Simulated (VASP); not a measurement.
# Mn (P6/mmm) in VASP: further runs

The runs below take Mn through single point, with PBEsol.

Program: VASP 6.6.1. These are calculated values, not measurements. Logs are shortened: lines on timing, memory, paths and dates and some standing lists are left out, and cuts for length are marked.

### 1 The cell of the first run

Symmetry: P6/mmm, No. 191, hexagonal system. The conventional cell has a = 3.751 Å, b = 3.751 Å, c = 2.355 Å, α = 90.00°, β = 90.00°, γ = 120.00°. Mn (site symmetry 6/mmm) has 14 Mn at 2.35 to 2.47 Å within 3.1 Å. Within 2.9 Å of Mn (site symmetry -6m2) lie 11 Mn at 2.17 to 2.47 Å.

This isn't the form of Mn at room conditions, which is a 58-atom cubic cell.

### 2 Single point, PBEsol (9.57 Å³/atom)

File INCAR:

```
  PREC = Accurate
  ENCUT = 680
  EDIFF = 1E-6
  ISMEAR = -1
  SIGMA = 0.1
  LREAL = F
  LASPH = T
  NELM = 120
  ALGO = Normal
  ISIF = 2
  LWAVE = F
  LCHARG = F
  GGA = PS
  NBANDS = 30
  GGA_COMPAT = F
```

File KPOINTS:

```
regular mesh
0
Gamma
  11 11 15
```

File POSCAR:

```
Mn
1.0
    3.7513202525      0.0000000000      0.0000000000
   -1.8756601262      3.2487386364      0.0000000000
    0.0000000000      0.0000000000      2.3546330732
Mn
3
Direct
    0.0000000000      1.0000000000      0.0000000000
    0.3333333333      0.6666666667      0.5000000000
    0.6666666667      0.3333333333      0.5000000000
```

Potentials or basis: VASP PAW PBE potentials, release 64 (Mn_sv).

Command:

```sh
$ cat potpaw_PBE.64/Mn_sv/POTCAR > POTCAR
$ mpirun -np 1 vasp_std > vasp.out
```

OUTCAR:

```text
PREC = Accurate
   ENCUT = 680
   EDIFF = 1E-6
   ISMEAR = -1
   LREAL = F
   LASPH = T
   NELM = 120
   ISIF = 2
   GGA = PS

 ion  position               nearest neighbor table
   1  0.000  0.000  0.000-   2 2.47   3 2.47   2 2.47   3 2.47   2 2.47   2 2.47   3 2.47   3 2.47
                             3 2.47   3 2.47   2 2.47   2 2.47
   2  0.333  0.667  0.500-   3 2.17   3 2.17   3 2.17   1 2.47   1 2.47   1 2.47   1 2.47   1 2.47
                             1 2.47
   3  0.667  0.333  0.500-   2 2.17   2 2.17   2 2.17   1 2.47   1 2.47   1 2.47   1 2.47   1 2.47
                             1 2.47

  LATTYP: Found a hexagonal cell.
 ALAT       =     3.7513202525
 C/A-ratio  =     0.6276811668

  Lattice vectors:

 A1 = (   3.7513202525,   0.0000000000,   0.0000000000)
 A2 = (  -1.8756601262,   3.2487386364,   0.0000000000)
 A3 = (   0.0000000000,   0.0000000000,   2.3546330732)

Analysis of symmetry for initial positions (statically):
=====================================================================
 Subroutine PRICEL returns:
 Original cell was already a primitive cell.

 Routine SETGRP: Setting up the symmetry group for a
 hexagonal supercell.

 Subroutine GETGRP returns: Found 24 space group operations
 (whereof 24 operations were pure point group operations)
 out of a pool of 24 trial point group operations.

The static configuration has the point symmetry D_6h.

Analysis of symmetry for dynamics (positions and initial velocities):
=====================================================================
 Subroutine PRICEL returns:
 Original cell was already a primitive cell.

 Routine SETGRP: Setting up the symmetry group for a
 hexagonal supercell.

 Subroutine GETGRP returns: Found 24 space group operations
 (whereof 24 operations were pure point group operations)
 out of a pool of 24 trial point group operations.

The dynamic configuration has the point symmetry D_6h.

 Subroutine INISYM returns: Found 24 space group operations
 (whereof 24 operations are pure point group operations),
 and found     1 'primitive' translations

----------------------------------------------------------------------------------------

                                     Primitive cell

  volume of cell :      28.6961

  direct lattice vectors                    reciprocal lattice vectors
     3.751320252  0.000000000  0.000000000     0.266572815  0.153905887  0.000000000
    -1.875660126  3.248738636  0.000000000     0.000000000  0.307811773  0.000000000
     0.000000000  0.000000000  2.354633073     0.000000000  0.000000000  0.424694621

  length of vectors
     3.751320252  3.751320252  2.354633073     0.307811773  0.307811773  0.424694621

  position of ions in fractional coordinates (direct lattice)
     0.000000000  0.000000000  0.000000000
     0.333333333  0.666666667  0.500000000
     0.666666667  0.333333333  0.500000000

  ion indices of the primitive-cell ions
   primitive index   ion index
                 1           1
                 2           2
                 3           3

----------------------------------------------------------------------------------------

 KPOINTS: regular mesh

Automatic generation of k-mesh.
 Grid dimensions read from file:
 generate k-points for:   11   11   15

 Generating k-lattice:

  Cartesian coordinates                     Fractional coordinates (reciprocal lattice)
     0.024233892  0.013991444  0.000000000     0.090909091  0.000000000  0.000000000
     0.000000000  0.027982888  0.000000000     0.000000000  0.090909091  0.000000000
     0.000000000  0.000000000  0.028312975     0.000000000  0.000000000  0.066666667

  Length of vectors
     0.027982888  0.027982888  0.028312975

  Shift w.r.t. Gamma in fractional coordinates (k-lattice)
     0.000000000  0.000000000  0.000000000

 Subroutine IBZKPT returns following result:
 ===========================================

 Found    128 irreducible k-points:

 Following reciprocal coordinates:
            Coordinates               Weight
  0.000000  0.000000  0.000000      1.000000
  0.090909 -0.000000  0.000000      6.000000
  0.181818 -0.000000  0.000000      6.000000
  0.272727  0.000000  0.000000      6.000000
  0.363636  0.000000  0.000000      6.000000
  0.454545 -0.000000  0.000000      6.000000
[... 16 lines left out ...]
  0.090909  0.090909  0.066667     12.000000
  0.181818  0.090909  0.066667     24.000000
 [... further k-points ...]
   k-points           NKPTS =    128   k-points in BZ     NKDIM =    128   number of bands    NBANDS=     30
   number of dos      NEDOS =    301   number of ions     NIONS =      3
   total plane-waves  NPLWV =  20480
   dimension x,y,z NGX =    32 NGY =   32 NGZ =   20
   dimension x,y,z NGXF=    64 NGYF=   64 NGZF=   40
   ions per type =               3
   NGX,Y,Z   is equivalent  to a cutoff of  14.18, 14.18, 14.12 a.u.
   NGXF,Y,Z  is equivalent  to a cutoff of  28.36, 28.36, 28.24 a.u.
 SYSTEM =  unknown system
   PREC   = accura    normal or accurate (medium, high low for compatibility)
   ISTART =      0    job   : 0-new  1-cont  2-samecut
   ICHARG =      2    charge: 1-file 2-atom 10-const
   ISPIN  =      1    spin polarized calculation?
   LNONCOLLINEAR =      F non collinear calculations
   LSORBIT =      F    spin-orbit coupling
   LASPH  =      T    aspherical Exc in radial PAW
   ENCUT  =  680.0 eV  49.98 Ry    7.07 a.u.   7.98  7.98  5.01*2*pi/ulx,y,z
   NELM   =    120;   NELMIN=  2; NELMDL= -5     # of ELM steps
   EDIFF  = 0.1E-05   stopping-criterion for ELM
   LREAL  =      F    real-space projection
   EDIFFG = 0.1E-04   stopping-criterion for IOM
   NSW    =      0    number of steps for IOM
   IBRION =     -1    ionic relax: 0-MD 1-quasi-New 2-CG
   NFREE  =      0    steps in history (QN), initial steepest desc. (CG)
   ISIF   =      2    stress and relaxation
   ISYM   =      2    0-nonsym 1-usesym 2-fastsym
   POTIM  = 0.5000    time-step for ionic-motion
   TEBEG  =    0.0;   TEEND  =   0.0 temperature during run
   PSTRESS=    0.0 pullay stress
   NELECT =      45.0000    total number of electrons
   NUPDOWN=      -1.0000    fix difference up-down
   EMIN   =  10.00;   EMAX   =-10.00  energy-range for DOS
   EFERMI =   0.00;   METHOD = LEGACY
   ISMEAR =    -1;   SIGMA  =   0.10  broadening in eV -4-tet -1-fermi 0-gaus
   EFERMI_NEDOS =   21; number of points for ismear=-14 and -15
   IALGO  =     38    algorithm
   IMIX   =      4    mixing-type and parameters
     AMIX     =   0.40;   BMIX     =  1.00
     AMIX_MAG =   1.60;   BMIX_MAG =  1.00
  volume/ion in A,a.u.               =       9.57        64.55
  Fermi-wavevector in a.u.,A,eV,Ry     =   1.901976  3.594213 49.219230  3.617511
  Thomas-Fermi vector in A             =   2.940738
   LORBIT       =      0    0 simple, 1 ext, 2 COOP (PROOUT), +10 PAW based schemes
   GGA     = PS    functional components
   LHFCALC =     F    Hartree Fock is set to
   AEXX    =    0.0000 exact exchange contribution
   IVDW    =     0    specifies the selected vdW correction
   LEPSILON=     F    determine dielectric tensor
   LRPA    =     F    only Hartree local field effects (RPA)
 non-spin polarized calculation
  energy-cutoff  :      680.00
  volume of cell :       28.70
 maximum number of plane-waves:      1177
 NGX is ok and might be reduce to    32

 number of electron      45.0000020 magnetization

 Free energy of the ion-electron system (eV)
  ---------------------------------------------------
  ext. energy  EPLUGINS =         0.00000000
  ---------------------------------------------------
  free energy    TOTEN  =       -29.18673155 eV

  energy without entropy =      -29.09610395  energy(sigma->0) =      -29.14141775

 E-fermi :  15.8762     XC(G=0): -15.0386

 val. band max:       15.8693907817   @ k =   0.2727   0.1818   0.3333
 cond. band min:      15.8787464308   @ k =   0.1818   0.0909   0.0667
 fundamental gap:      0.0093556492
 Fermi energy:        15.8762318624

 k-point     1 :       0.0000    0.0000    0.0000
  band No.  band energies     occupation
      1     -63.2443      2.00000
      2     -62.8497      2.00000
      3     -62.8410      2.00000
      4     -32.3980      2.00000
      5     -32.3980      2.00000
      6     -31.9497      2.00000
[... 22 lines left out ...]
     29      25.6343      0.00000
     30      25.6707      0.00000

 k-point     2 :       0.0909   -0.0000    0.0000
  band No.  band energies     occupation
      1     -63.2361      2.00000
      2     -62.8562      2.00000
      3     -62.8430      2.00000
      4     -32.4246      2.00000
      5     -32.4044      2.00000
      6     -31.9171      2.00000
[... 22 lines left out ...]
     29      23.8860      0.00000
     30      24.0841      0.00000

 k-point     3 :       0.1818   -0.0000    0.0000
  band No.  band energies     occupation
      1     -63.2126      2.00000
      2     -62.8753      2.00000
      3     -62.8483      2.00000
      4     -32.4838      2.00000
      5     -32.4044      2.00000
      6     -31.8401      2.00000
[... 22 lines left out ...]
     29      22.0928      0.00000
     30      22.5756      0.00000

 k-point     4 :       0.2727    0.0000    0.0000
  band No.  band energies     occupation
      1     -63.1766      2.00000
      2     -62.9057      2.00000
      3     -62.8553      2.00000
      4     -32.5459      2.00000
      5     -32.3713      2.00000
      6     -31.7492      2.00000
[... 616 lines left out ...]
     29      18.3327      0.00000
     30      19.0057      0.00000

 k-point    23 :       0.0909    0.0909    0.0667
  band No.  band energies     occupation
      1     -63.2147      2.00000
      2     -62.8649      2.00000
      3     -62.8441      2.00000
      4     -32.4562      2.00000
      5     -32.4062      2.00000
      6     -31.8524      2.00000
[... 22 lines left out ...]
     29      22.8619      0.00000
     30      22.9137      0.00000

 k-point    24 :       0.1818    0.0909    0.0667
  band No.  band energies     occupation
      1     -63.1851      2.00000
      2     -62.8891      2.00000
      3     -62.8505      2.00000
      4     -32.5064      2.00000
      5     -32.3949      2.00000
      6     -31.7746      2.00000
[... 22 lines left out ...]
     29      21.2615      0.00000
     30      21.6413      0.00000

 [... further k-points ...]

------------------------ aborting loop because EDIFF is reached ----------------------------------------

  FORCE on cell =-STRESS in cart. coord.  units (eV):
  Direction    XX          YY          ZZ          XY          YZ          ZX
  --------------------------------------------------------------------------------------
  -------------------------------------------------------------------------------------
  Total        5.1872349      5.1872349      4.8585771      0.0000000      0.0000000     -0.0000000
  in kB      289.6171956    289.6171956    271.2673493      0.0000000      0.0000000     -0.0000000
  external PRESSURE =     283.5005801 kB  Pullay stress =       0.0000000 kB

 VOLUME and BASIS-vectors are now :
 -----------------------------------------------------------------------------
  energy-cutoff  :      680.00
  volume of cell :       28.70
      direct lattice vectors                 reciprocal lattice vectors
     3.751320252  0.000000000  0.000000000     0.266572815  0.153905887  0.000000000
    -1.875660126  3.248738636  0.000000000     0.000000000  0.307811773  0.000000000
     0.000000000  0.000000000  2.354633073     0.000000000  0.000000000  0.424694621

 POSITION                                       TOTAL-FORCE (eV/Angst)
 -----------------------------------------------------------------------------------
      0.00000      0.00000      0.00000         0.000000      0.000000      0.000000
     -0.00000      2.16583      1.17732         0.000000      0.000000      0.000000
      1.87566      1.08291      1.17732        -0.000000      0.000000      0.000000
 -----------------------------------------------------------------------------------
    total drift:                               -0.000000      0.000000      0.000000

  FREE ENERGIE OF THE ION-ELECTRON SYSTEM (eV)
  ---------------------------------------------------
  free  energy   TOTEN  =       -29.1867315463 eV

  energy  without entropy=      -29.0961039468  energy(sigma->0) =      -29.14141775
```

It took 80 s on 1 thread of Intel Xeon Platinum 8488C (Sapphire Rapids), shared host; peak memory 0.23 GiB.

What came out:

- Free energy: -29.1867 eV
- Pressure: 28.4 GPa
- Band gap on the k mesh: zero (an odd number of electrons rules out a gap without spin polarisation)

Caveat: the cell stands under pressure; the PAW data sets were made with another functional, which shifts forces and pressure a little; the run has no spin polarisation. Spin polarisation is off, so any magnetic state and its effect on volume and gap are missing.

### 3 Single point, PBEsol, collinear spin, ferromagnetic start (11.22 Å³/atom)

This run uses another cell than the first one, of 11.22 Å³/atom.

File INCAR:

```
PREC = Accurate
ENCUT = 500
EDIFF = 1E-6
ISMEAR = -1
SIGMA = 0.05
LREAL = False
LASPH = True
NELM = 200
ALGO = Normal
ISIF = 2
LWAVE = False
LCHARG = True
ISPIN = 2
MAGMOM = 3 3 3
LORBIT = 11
LMAXMIX = 4
GGA = PS
LELF = True
LVHAR = True
NBANDS = 30
GGA_COMPAT = False
```

KPOINTS is that of step 2.

File POSCAR:

```
Mn
1.0
    3.9537538088      0.0000000000      0.0000000000
   -1.9768769044      3.4240512387      0.0000000000
    0.0000000000      0.0000000000      2.4864608385
Mn
3
Direct
    0.0000000000      0.0000000000      0.0000000000
    0.3333333333      0.6666666667      0.5000000000
    0.6666666667      0.3333333333      0.5000000000
```

Potentials or basis: VASP PAW PBE potentials, release 64 (Mn_pv).

Command:

```sh
$ cat potpaw_PBE.64/Mn_pv/POTCAR > POTCAR
$ mpirun -np 1 vasp_std > vasp.out
```

Wall time 3.2 min (1 thread of Oxide Virtual Turin-like, shared host); peak memory 0.24 GiB.

Results (log left out):

| Item | Value |
| --- | --- |
| Free energy | -28.8358 eV |
| Pressure | -19.8 GPa |
| Net moment | -0.01 μB per cell |
| Site moments | Mn -0.02, +0.01 (each value once) μB |
| Valence electrons inside the program's atomic spheres | Mn 11.86, 11.97 (each value once) |

Stress tensor (GPa, compression positive):
```
-20.35   0.00   0.00
  0.00 -20.35   0.00
  0.00   0.00 -18.56
```

Levels at points of the mesh, in eV from the Fermi level:
Spin up:
```csv
k point,band 15,band 16,band 17,band 18,band 19,band 20,band 21,band 22,band 23,band 24
"(0.00, 0.00, 0.00)",-2.07,-1.59,-1.03,-0.48,-0.48,-0.09,-0.09,0.02,0.02,1.84
```
Spin down:
```
           k point  band 16  band 17  band 18  band 19  band 20  band 21  band 22  band 23
(0.00, 0.00, 0.00)    -1.59    -1.04    -0.49    -0.49    -0.08    -0.08     0.01     0.01
```

Caveat: the cell stands under tension; the moments typed at the start vanished in this run; the PAW data sets were made with another functional, which shifts forces and pressure a little.

[end of part 1 of 2]
